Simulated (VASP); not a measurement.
The system is Co.

```
CELL_PARAMETERS angstrom
-2.16874 2.16874 1.18309
2.16874 -2.16874 1.18309
2.16874 2.16874 -1.18309
ATOMIC_POSITIONS crystal
Co 0.00000 0.00000 0.00000
Co 0.75000 0.25000 0.50000
```

* Program: VASP 6.6.1
* Task: relaxation of cell and atoms
* Functional: PBEsol
* Potentials or basis: VASP PAW PBE potentials, release 64 (Co_sv)
* Cutoff: 690 eV
* k mesh: 8 × 8 × 8
* Occupations: gaussian, width 0.1 eV
* Spin: collinear spin, ferromagnetic start
* Starting moments: [1.91, 1.91] μB

At the start: pressure 6.1 GPa; volume 11.13 Å³/atom.

Q: Where does the relaxation end?

A: Over 4 steps the energy falls by 9.9 meV/atom and the volume is 11.45 Å³/atom (+2.9 %); space group I4_1/amd (No. 141, to 0.1 Å) before and after; moment 3.53 μB per cell.

Step by step:
```tsv
step	energy change (eV)	largest force (eV/Å)	pressure (GPa)	volume (Å³)
1	0.0000	0.0000	6.14	22.26
2	-0.0051	0.0000	-6.22	23.66
3	-0.0180	0.0000	-0.84	23.00
4	-0.0198	0.0000	0.04	22.91
```

Final structure:
```
Co
1.0
    -2.20716    2.20716    1.17564
     2.20716   -2.20716    1.17564
     2.20716    2.20716   -1.17564
Co
2
Direct
  0.00000 0.00000 0.00000
  0.75000 0.25000 0.50000
```

Caveat: the k points lie up to 0.38 Å⁻¹ apart in the final cell; the PAW data sets were made with another functional, which shifts forces and pressure a little.

Time and hardware: the PBEsol cell relaxation behind this (2 atoms in its input) needed 2.7 min (wall time) on one MPI rank of Intel Xeon 6975P-C (Granite Rapids). Launch command: `mpirun -np 1 vasp_std > vasp.out`. The host was shared with other jobs, which can slow a run.
